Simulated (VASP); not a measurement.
# Ba7Ti8O24 (a cell with a defect) in VASP: single point with PBE+D3(BJ)

Aim: the single point of Ba7Ti8O24 (a cell with a defect) with PBE+D3(BJ).

All numbers are computed with VASP 6.6.1; they aren't measurements. Logs are shortened: lines on timing, memory, paths and dates and some standing lists are left out, and cuts for length are marked.

## (1) The cell of the first run

The cell holds a defect, 39 atoms: a = 8.071 Å, b = 8.071 Å, c = 8.071 Å, α = 90.00°, β = 90.00°, γ = 90.00°.

## (2) Single point, PBE+D3(BJ)

Input file INCAR:

```
SYSTEM = Ba7Ti8O24
PREC     = Accurate       ! precision mode
ENCUT    = 520            ! plane-wave cutoff, eV
EDIFF    = 1E-6           ! SCF threshold, eV
ISMEAR   = 0              ! smearing method
SIGMA    = 0.05           ! smearing width, eV
LREAL    = Auto         
LASPH    = .TRUE.         ! aspherical terms in the spheres
NELM     = 120            ! most SCF steps
ALGO     = Normal         ! electronic algorithm
ISIF     = 2              ! what is computed and relaxed
LWAVE    = .FALSE.        ! write WAVECAR
LCHARG   = .FALSE.        ! write CHGCAR
GGA      = PE             ! functional
IVDW     = 12             ! dispersion correction
NBANDS   = 180            ! bands
GGA_COMPAT= .FALSE.      
KPAR     = 2            
NCORE    = 2
```

Input file KPOINTS:

```
Automatic mesh
0
G
  2 2 2
  0 0 0
```

Input file POSCAR:

```
Ba7Ti8O24
1.0
    8.0708400000      0.0000000000      0.0000000000
    0.0000000000      8.0708400000      0.0000000000
    0.0000000000      0.0000000000      8.0708400000
Ba Ti O
7 8 24
Direct
    0.0035810399      0.0029531003     -0.0002846048
    0.0037421136      0.0040853245      0.5000381621
    0.0040010705      0.5038819999      0.0005364993
    0.0035677823      0.5034637039      0.5008880117
    0.5040766513      0.0039627845      0.0004128443
    0.5028816084      0.5035873589     -0.0000499328
    0.5038336778      0.5037723459      0.4999368096
    0.2658308181      0.2565215021      0.2451068290
    0.2671482770      0.2533934510      0.7346761923
    0.2662628673      0.7664732543      0.2654133894
    0.2651865233      0.7652049849      0.7533373230
    0.7558337174      0.2559918175      0.2661582933
    0.7577538397      0.2578300400      0.7565908877
    0.7565232367      0.7659415872      0.2451234320
    0.7535147519      0.7670976007      0.7345203225
    0.2471309058      0.2455427192      0.0072126321
   -0.0103815712      0.2455990950      0.2506057610
    0.2435136863     -0.0069394264      0.2474883655
    0.2441505469      0.2497373260      0.5028847059
   -0.0090918665      0.2456629050      0.7490217871
    0.2439520546     -0.0055846727      0.7538976116
    0.2473767291      0.7473308850     -0.0068059830
   -0.0092528163      0.7469559550      0.2514022084
    0.2471404463      0.4904900853      0.2514169529
    0.2439156271      0.7439281413      0.4980920202
   -0.0108629337      0.7474967909      0.7495852972
    0.2473389387      0.4890832924      0.7495484980
    0.7460982996      0.2459192600     -0.0078341288
    0.4943689876      0.2503019512      0.2453449703
    0.7506865456     -0.0056746262      0.2455010879
    0.7501818894      0.2501893235      0.4966230281
    0.4936453950      0.2501452141      0.7525999772
    0.7499370574     -0.0064137066      0.7524970139
    0.7454872107      0.7471708025      0.0072305981
    0.4932087614      0.7437012752      0.2476396509
    0.7454895649      0.4895231475      0.2505050280
    0.7500884666      0.7437737584      0.5028541019
    0.4944496484      0.7438254259      0.7539382518
    0.7456399830      0.4908142151      0.7491788959
```

Potentials or basis: VASP PAW PBE potentials, release 64 (Ba_sv, Ti_sv, O).

Command:

```bash
$ cat potpaw_PBE.64/Ba_sv/POTCAR potpaw_PBE.64/Ti_sv/POTCAR potpaw_PBE.64/O/POTCAR > POTCAR
$ mpirun -np 4 vasp_std > vasp.out
```

OUTCAR:

```text
SYSTEM = Ba7Ti8O24
   PREC = Accurate
   ENCUT = 520
   EDIFF = 1E-6
   ISMEAR = 0
   LREAL = Auto
   LASPH = .TRUE.
   NELM = 120
   ISIF = 2
   GGA = PE
   IVDW = 12
 IVDW          = 12

 ion  position               nearest neighbor table
   1  0.004  0.003  1.000-  16 2.78  21 2.78  18 2.78  20 2.82  17 2.82  30 2.85  22 2.85  28 2.86
                            33 2.86  26 2.89  23 2.90  34 2.93  14 3.40  13 3.47  11 3.48  15 3.50
   2  0.004  0.004  0.500-  19 2.77  20 2.80  17 2.80  18 2.81  21 2.82  31 2.85  25 2.86  23 2.89
                            33 2.89  26 2.89  30 2.90  37 2.93  15 3.36  12 3.42  10 3.43  14 3.45
   3  0.004  0.504  0.001-  22 2.78  23 2.82  24 2.82  27 2.82  26 2.83  16 2.86  34 2.87  17 2.90
                            36 2.90  39 2.91  20 2.91  28 2.94  13 3.43   8 3.51  14 3.52  12 3.55
   4  0.004  0.503  0.501-  25 2.74  27 2.81  26 2.81  23 2.82  24 2.82  37 2.82  19 2.82  20 2.89
                            39 2.89  31 2.89  17 2.90  36 2.90  12 3.40  13 3.48  15 3.49   9 3.49
   5  0.504  0.004  0.000-  28 2.76  29 2.80  30 2.81  33 2.82  32 2.82  34 2.85  16 2.85  38 2.89
                            21 2.89  35 2.90  18 2.90  22 2.93  11 3.38  14 3.43   8 3.43  10 3.45
   6  0.503  0.504  1.000-  34 2.78  38 2.78  35 2.79  36 2.82  39 2.82  29 2.85  22 2.85  32 2.86
                            28 2.86  27 2.89  24 2.90  16 2.93   8 3.40  13 3.47  11 3.48   9 3.50
   7  0.504  0.504  0.500-  37 2.78  39 2.80  36 2.81  35 2.81  38 2.82  31 2.85  25 2.86  24 2.89
                            32 2.89  27 2.89  29 2.90  19 2.93   9 3.36  12 3.42  10 3.43   8 3.45
   8  0.266  0.257  0.245-  29 1.85  24 1.90  16 1.93  19 2.09  18 2.13  17 2.23   6 3.40   5 3.43
                             7 3.45   3 3.51   1 3.55   4 3.57   2 3.59
   9  0.267  0.253  0.735-  32 1.83  19 1.88  27 1.91  21 2.10  16 2.21  20 2.23   7 3.36   2 3.49
[... 23 lines left out ...]
  26  0.989  0.747  0.750-  15 1.91  11 2.23   4 2.81   3 2.83   1 2.89   2 2.89
  27  0.247  0.489  0.750-   9 1.91  11 2.23   4 2.81   3 2.82   6 2.89   7 2.89
  28  0.746  0.246  0.992-  13 1.91  12 2.21   5 2.76   1 2.86   6 2.86   3 2.94
  29  0.494  0.250  0.245-   8 1.85  12 2.12   5 2.80   6 2.85   7 2.90
  30  0.751  0.994  0.246-  14 1.84  12 2.12   5 2.81   1 2.85   2 2.90
  31  0.750  0.250  0.497-  12 1.86  13 2.10   2 2.85   7 2.85   4 2.89
  32  0.494  0.250  0.753-   9 1.83  13 2.13   5 2.82   6 2.86   7 2.89
  33  0.750  0.994  0.752-  15 1.83  13 2.13   5 2.82   1 2.86   2 2.89
  34  0.745  0.747  0.007-  14 1.93  15 2.21   6 2.78   5 2.85   3 2.87   1 2.93
  35  0.493  0.744  0.248-  10 1.85  14 2.13   6 2.79   7 2.81   5 2.90
  36  0.745  0.490  0.251-  12 1.89  14 2.23   7 2.81   6 2.82   4 2.90   3 2.90
  37  0.750  0.744  0.503-  15 1.88  14 2.09   7 2.78   4 2.82   2 2.93
  38  0.494  0.744  0.754-  11 1.86  15 2.11   6 2.78   7 2.82   5 2.89
  39  0.746  0.491  0.749-  13 1.88  15 2.23   7 2.80   6 2.82   4 2.89   3 2.91

  LATTYP: Found a simple cubic cell.
 ALAT       =     8.0708400000

  Lattice vectors:

 A1 = (   8.0708400000,   0.0000000000,   0.0000000000)
 A2 = (   0.0000000000,   8.0708400000,   0.0000000000)
 A3 = (   0.0000000000,   0.0000000000,   8.0708400000)

Analysis of symmetry for initial positions (statically):
=====================================================================
 Subroutine PRICEL returns:
 Original cell was already a primitive cell.

 Routine SETGRP: Setting up the symmetry group for a
 simple cubic supercell.

 Subroutine GETGRP returns: Found  1 space group operations
 (whereof  1 operations were pure point group operations)
 out of a pool of 48 trial point group operations.

The static configuration has the point symmetry C_1 .

Analysis of symmetry for dynamics (positions and initial velocities):
=====================================================================
 Subroutine PRICEL returns:
 Original cell was already a primitive cell.

 Routine SETGRP: Setting up the symmetry group for a
 simple cubic supercell.

 Subroutine GETGRP returns: Found  1 space group operations
 (whereof  1 operations were pure point group operations)
 out of a pool of 48 trial point group operations.

The dynamic configuration has the point symmetry C_1 .

 Subroutine INISYM returns: Found  1 space group operations
 (whereof  1 operations are pure point group operations),
 and found     1 'primitive' translations

----------------------------------------------------------------------------------------

                                     Primitive cell

  volume of cell :     525.7221

  direct lattice vectors                    reciprocal lattice vectors
     8.070840000  0.000000000  0.000000000     0.123902840  0.000000000  0.000000000
     0.000000000  8.070840000  0.000000000     0.000000000  0.123902840  0.000000000
     0.000000000  0.000000000  8.070840000     0.000000000  0.000000000  0.123902840

  length of vectors
     8.070840000  8.070840000  8.070840000     0.123902840  0.123902840  0.123902840

[... 99 lines left out ...]
     0.061951420  0.061951420  0.061951420

  Shift w.r.t. Gamma in fractional coordinates (k-lattice)
     0.000000000  0.000000000  0.000000000

 Subroutine IBZKPT returns following result:
 ===========================================

 Found      8 irreducible k-points:

 Following reciprocal coordinates:
            Coordinates               Weight
  0.000000  0.000000  0.000000      1.000000
  0.500000  0.000000  0.000000      1.000000
  0.000000  0.500000  0.000000      1.000000
  0.000000  0.000000  0.500000      1.000000
  0.500000  0.500000  0.000000      1.000000
  0.000000  0.500000  0.500000      1.000000
  0.500000  0.000000  0.500000      1.000000
  0.500000  0.500000  0.500000      1.000000
   k-points           NKPTS =      8   k-points in BZ     NKDIM =      8   number of bands    NBANDS=    180
   number of dos      NEDOS =    301   number of ions     NIONS =     39
   total plane-waves  NPLWV = 216000
   dimension x,y,z NGX =    60 NGY =   60 NGZ =   60
   dimension x,y,z NGXF=   120 NGYF=  120 NGZF=  120
   ions per type =               7   8  24
   NGX,Y,Z   is equivalent  to a cutoff of  12.36, 12.36, 12.36 a.u.
   NGXF,Y,Z  is equivalent  to a cutoff of  24.72, 24.72, 24.72 a.u.
 SYSTEM =  Ba7Ti8O24
   PREC   = accura    normal or accurate (medium, high low for compatibility)
   ISTART =      0    job   : 0-new  1-cont  2-samecut
   ICHARG =      2    charge: 1-file 2-atom 10-const
   ISPIN  =      1    spin polarized calculation?
   LNONCOLLINEAR =      F non collinear calculations
   LSORBIT =      F    spin-orbit coupling
   LASPH  =      T    aspherical Exc in radial PAW
   ENCUT  =  520.0 eV  38.22 Ry    6.18 a.u.  15.01 15.01 15.01*2*pi/ulx,y,z
   NELM   =    120;   NELMIN=  2; NELMDL= -5     # of ELM steps
   EDIFF  = 0.1E-05   stopping-criterion for ELM
   LREAL  =      T    real-space projection
   EDIFFG = 0.1E-04   stopping-criterion for IOM
   NSW    =      0    number of steps for IOM
   IBRION =     -1    ionic relax: 0-MD 1-quasi-New 2-CG
   NFREE  =      0    steps in history (QN), initial steepest desc. (CG)
   ISIF   =      2    stress and relaxation
   ISYM   =      2    0-nonsym 1-usesym 2-fastsym
   POTIM  = 0.5000    time-step for ionic-motion
   TEBEG  =    0.0;   TEEND  =   0.0 temperature during run
   PSTRESS=    0.0 pullay stress
   NELECT =     310.0000    total number of electrons
   NUPDOWN=      -1.0000    fix difference up-down
   EMIN   =  10.00;   EMAX   =-10.00  energy-range for DOS
   EFERMI =   0.00;   METHOD = LEGACY
   ISMEAR =     0;   SIGMA  =   0.05  broadening in eV -4-tet -1-fermi 0-gaus
   EFERMI_NEDOS =   21; number of points for ismear=-14 and -15
   IALGO  =     38    algorithm
   IMIX   =      4    mixing-type and parameters
     AMIX     =   0.40;   BMIX     =  1.00
     AMIX_MAG =   1.60;   BMIX_MAG =  1.00
  volume/ion in A,a.u.               =      13.48        90.97
  Fermi-wavevector in a.u.,A,eV,Ry     =   1.372809  2.594232 25.641587  1.884603
  Thomas-Fermi vector in A             =   2.498382
   LORBIT       =      0    0 simple, 1 ext, 2 COOP (PROOUT), +10 PAW based schemes
   GGA     = PE    functional components
   LHFCALC =     F    Hartree Fock is set to
   AEXX    =    0.0000 exact exchange contribution
   IVDW    =    12    specifies the selected vdW correction
   LEPSILON=     F    determine dielectric tensor
   LRPA    =     F    only Hartree local field effects (RPA)
 non-spin polarized calculation
 Gauss-broadening in eV      SIGMA  =   0.05
  energy-cutoff  :      520.00
  volume of cell :      525.72
 maximum number of plane-waves:     14328
   NGX = 31   NGY = 31   NGZ = 31

 number of electron     309.9999998 magnetization

 Free energy of the ion-electron system (eV)
  ---------------------------------------------------
  ext. energy  EPLUGINS =         0.00000000
  ---------------------------------------------------
  free energy    TOTEN  =      -310.10959538 eV

  energy without entropy =     -310.08028468  energy(sigma->0) =     -310.09494003

 E-fermi :   2.9742     XC(G=0): -10.7769

 val. band max:        2.9740176267   @ k =   0.0000   0.0000   0.0000
 cond. band min:       2.9774715954   @ k =   0.0000   0.0000   0.5000
 fundamental gap:      0.0034539688
 Fermi energy:         2.9741844840

 k-point     1 :       0.0000    0.0000    0.0000
  band No.  band energies     occupation
      1     -53.3812      2.00000
      2     -53.3209      2.00000
      3     -53.3206      2.00000
      4     -53.3016      2.00000
      5     -53.2973      2.00000
      6     -53.2870      2.00000
[... 1349 lines left out ...]
    166       6.4655      0.00000
    167       6.4712      0.00000
 [bands above 167 left out]

------------------------ aborting loop because EDIFF is reached ----------------------------------------

 Edisp (eV)   -9.32011

 E8    (eV) :    -4.1751

  FORCE on cell =-STRESS in cart. coord.  units (eV):
  Direction    XX          YY          ZZ          XY          YZ          ZX
  --------------------------------------------------------------------------------------
  -------------------------------------------------------------------------------------
  Total      -2.77977    -2.60693    -6.59099     1.14902    -0.07048    -0.06964
  in kB      -8.47155    -7.94480   -20.08654     3.50172    -0.21480    -0.21224
  external pressure =      -12.17 kB  Pullay stress =        0.00 kB

 VOLUME and BASIS-vectors are now :
 -----------------------------------------------------------------------------
  energy-cutoff  :      520.00
  volume of cell :      525.72
      direct lattice vectors                 reciprocal lattice vectors
     8.070840000  0.000000000  0.000000000     0.123902840  0.000000000  0.000000000
     0.000000000  8.070840000  0.000000000     0.000000000  0.123902840  0.000000000
     0.000000000  0.000000000  8.070840000     0.000000000  0.000000000  0.123902840

 POSITION                                       TOTAL-FORCE (eV/Angst)
 -----------------------------------------------------------------------------------
      0.02890      0.02383      8.06854        -0.035357     -0.023648      0.005508
      0.03020      0.03297      4.03573        -0.020525     -0.026767     -0.008712
      0.03229      4.06675      0.00433        -0.032787     -0.027169     -0.003576
      0.02880      4.06337      4.04259        -0.026387     -0.025364      0.002541
      4.06832      0.03198      0.00333        -0.025850     -0.024681      0.002329
      4.05868      4.06437      8.07044        -0.019581     -0.032823     -0.006348
[... 31 lines left out ...]
      3.99062      6.00330      6.08492         0.047524      0.033467     -0.016094
      6.01794      3.96128      6.04650         0.016763      0.045793      0.001920
 -----------------------------------------------------------------------------------
    total drift:                                0.001439      0.018021      0.006108

  FREE ENERGIE OF THE ION-ELECTRON SYSTEM (eV)
  ---------------------------------------------------
  free  energy   TOTEN  =      -319.4297017057 eV

  energy  without entropy=     -319.4003910080  energy(sigma->0) =     -319.41504636
```

It took 17 min on 4 MPI ranks of Intel Xeon Platinum 8259CL at 2.50GHz (Skylake/Cascade Lake), shared host; peak memory 0.49 GiB.

Results:

| Property | Result |
| --- | --- |
| Free energy | -319.4297 eV |
| Pressure | -1.2 GPa |
| Largest force | 0.112 eV/Å |
| Band gap on the k mesh | zero (bands 155 and 156 overlap by 0.45 eV) |
| Dispersion energy per atom | -0.239 eV |

Forces in eV/Å, atoms in the order of the input:
```
Ba  -0.035 -0.024  0.006
Ba  -0.021 -0.027 -0.009
Ba  -0.033 -0.027 -0.004
Ba  -0.026 -0.025  0.003
Ba  -0.026 -0.025  0.002
Ba  -0.020 -0.033 -0.006
Ba  -0.017 -0.022 -0.001
Ti  -0.045 -0.054  0.065
Ti  -0.084 -0.013  0.041
Ti  -0.054 -0.065 -0.074
Ti  -0.050 -0.061 -0.028
Ti  -0.050 -0.061 -0.058
Ti  -0.030 -0.035 -0.041
Ti  -0.049 -0.047  0.065
Ti  -0.027 -0.081  0.054
O    0.008  0.005 -0.043
O    0.059  0.014 -0.013
O    0.035  0.067  0.012
O    0.027  0.000 -0.046
O    0.037  0.012  0.007
O    0.033  0.053 -0.010
O    0.006  0.006  0.017
O    0.040  0.011 -0.006
O    0.009  0.049 -0.003
O    0.032  0.032  0.044
O    0.066  0.002  0.004
O    0.007  0.064  0.003
O    0.014  0.017  0.053
O    0.054 -0.014  0.037
O   -0.018  0.049  0.034
O   -0.028 -0.024  0.046
O    0.067 -0.026 -0.025
O   -0.018  0.065 -0.029
O    0.014  0.006 -0.037
O    0.050  0.033  0.010
O    0.016  0.062 -0.010
O   -0.009  0.036 -0.048
O    0.048  0.033 -0.016
O    0.017  0.046  0.002
```

Stress tensor (GPa, compression positive):
```
-0.85  0.35 -0.02
 0.35 -0.79 -0.02
-0.02 -0.02 -2.01
```

Levels at points of the mesh, in eV from the Fermi level:
```tsv
k point	band 153	band 154	band 155	band 156	band 157	band 158
(0.00, 0.00, 0.00)	0.01	0.04	0.05	0.07	2.46	2.56
(0.50, 0.00, 0.00)	-0.37	-0.36	0.02	0.03	2.53	2.60
(0.00, 0.50, 0.00)	-0.37	-0.36	0.02	0.03	2.53	2.59
(0.00, 0.00, 0.50)	-0.35	-0.35	0.00	0.01	2.65	2.72
(0.50, 0.50, 0.00)	-0.39	-0.37	-0.35	-0.31	3.08	3.09
(0.00, 0.50, 0.50)	-0.39	-0.38	-0.36	-0.31	2.96	3.00
(0.50, 0.00, 0.50)	-0.39	-0.38	-0.36	-0.31	2.96	3.00
(0.50, 0.50, 0.50)	-0.47	-0.42	-0.40	-0.40	3.27	3.29
```

Caveat: the k points lie up to 0.39 Å⁻¹ apart; spin-orbit coupling is left out, which moves the levels of the heavy elements; semilocal functionals often make such compounds metallic where correlation or magnetic order opens a gap, which also shifts bond lengths.
